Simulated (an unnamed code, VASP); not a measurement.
## Two plane-wave programs on InAs

```
CELL_PARAMETERS angstrom
0.00000 2.84254 2.84254
2.84254 0.00000 2.84254
2.84254 2.84254 0.00000
ATOMIC_POSITIONS crystal
In 0.50000 0.50000 0.50000
As 0.00000 0.00000 0.00000
```

Alike in both runs: task single point; functional r2SCAN; k mesh 14 × 14 × 14; occupations gaussian, width 0.05 eV; no spin polarisation.

|  | VASP | unnamed code |
| --- | --- | --- |
| version | VASP 6.6.1 | unnamed code |
| potentials or method | VASP PAW PBE potentials, release 64 (In_d, As) | scalar-relativistic, plane waves, PAW |
| plane-wave cutoff (eV) | 520 | 500 |
| valence electrons in the cell | 18 | 28 |

|  | VASP | unnamed code | unnamed code less VASP |
| --- | --- | --- | --- |
| gap on the k mesh at the Fermi level (eV) | none | none | - |
| pressure (GPa) | 0.1 | 0.0 | -0.08 |

VASP's potentials were made for PBE, not for r2SCAN. A gap of «none» marks a metal or a gap that the smearing closes. With one functional, cell and mesh, what is left measures potentials, basis and numerics. VASP's potentials hold 18 valence electrons a cell and the unnamed code's 28, so a difference there can come from the potentials and not from the codes.

How long it took:

- unnamed code: 7.2 s of wall time on 1 thread of an Intel Xeon Platinum 8375C (Ice Lake), started by `dft run input.yaml --threads 1 --pin off --max-ram 2560MiB --backend cpu --events-out ev --progress --plain --runs-dir out`.

Each run was timed once on a shared host, so it is rough. A time includes anything else that the run computed. The unnamed code was a development build.
